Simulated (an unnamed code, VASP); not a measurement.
Given: the input of a run of the unnamed code on SnO.

input.yaml

```yaml
crystal:
  lattice:
    - [3.8389522158, 0.0, 0.0]
    - [0.0, 3.8389522158, 0.0]
    - [0.0, 0.0, 4.9192779074]
  atoms:
    - { symbol: Sn, position: [0.5, 0.0, 0.76462614] }
    - { symbol: Sn, position: [0.0, 0.5, 0.23537386] }
    - { symbol: O, position: [0.0, 0.0, 0.0] }
    - { symbol: O, position: [0.5, 0.5, 0.0] }
hamiltonian:
  xc: blyp
  pseudopotentials: { kind: paw }
kpoints:
  mp_grid: { grid: [7, 7, 6] }
scf:
  occupations: { method: fermi_dirac, width: 0.05 }
output:
  forces: true
  stress: true
  eigenvalues: true
```

Potentials or basis: unnamed-code PAW.

The run is started by

```bash
$ dft run input.yaml --threads 2 --pin off --max-ram 5120MiB --backend cpu --events-out ev --progress --plain --runs-dir out
```

Task: Translate it to VASP 6.6.1. Potentials there: VASP PAW PBE potentials, release 64 (Sn_d, O_h).

Result: As run (the cutoff follows the program's own potentials):

The input INCAR:

```
SYSTEM = SnO
PREC = Accurate
ENCUT = 1340
EDIFF = 1E-6
ISMEAR = -1
SIGMA = 0.05
LREAL = .False.
LASPH = .True.
NELM = 120
ALGO = Normal
ISIF = 2
LWAVE = .False.
LCHARG = .False.
GGA = B5
ALDAX = 1.0
AGGAX = 1.0
AGGAC = 1.0
ALDAC = 0.0
NBANDS = 28
GGA_COMPAT = .False.
```

KPOINTS

```
Automatic mesh
0
Gamma
  7 7 6
  0 0 0
```

POSCAR

```
SnO
1.0
    3.8389522158      0.0000000000      0.0000000000
    0.0000000000      3.8389522158      0.0000000000
    0.0000000000      0.0000000000      4.9192779074
Sn O
2 2
Direct
    0.5000000000      0.0000000000      0.7646261400
    0.0000000000      0.5000000000      0.2353738600
    0.0000000000      0.0000000000      0.0000000000
    0.5000000000      0.5000000000      0.0000000000
```

Potentials or basis: VASP PAW PBE potentials, release 64 (Sn_d, O_h).

Run with:

```console
$ cat potpaw_PBE.64/Sn_d/POTCAR potpaw_PBE.64/O_h/POTCAR > POTCAR
$ mpirun -np 1 vasp_std > vasp.out
```

Both were run:

|  | VASP | unnamed code | unnamed code less VASP |
| --- | --- | --- | --- |
| gap on the k mesh at the Fermi level (eV) | 0.64 | 0.65 | +0.010 |
| least direct gap on the mesh (eV) | 2.17 | 2.21 | +0.039 |
| pressure (GPa) | 6.3 | 6.0 | -0.22 |
| traceless stress, the component that is largest in VASP (GPa) | -0.75 | -0.82 | -0.069 |
| rms of the force components (eV/Å) | 0.148 | 0.110 | -0.0387 |

VASP's potentials were made for PBE, not for BLYP. Atom by atom the forces differ by 0.039 eV/Å (rms over components). The functional is the same, so the differences come from potentials, cutoffs and numerics.

Noted on the unnamed code's run: odd divisions of the mesh miss points on the zone boundary, where band edges often lie, so the gap on the mesh can be too wide.

How long it took:

|  | unnamed code | VASP |
| --- | --- | --- |
| wall time | 5.8 s | not given |
| run on | 2 threads | 1 core |
| processor | AMD EPYC (Zen 3) | AMD EPYC 7R43 (Zen 3) |
| launch command | `dft run input.yaml --threads 2 --pin off --max-ram 5120MiB --backend cpu --events-out ev --progress --plain --runs-dir out` | `mpirun -np 1 vasp_std > vasp.out` |

Each run was timed once on a shared host, so it is rough. A time includes anything else that the run computed. The unnamed code was a development build. These times show the scale of the cost.
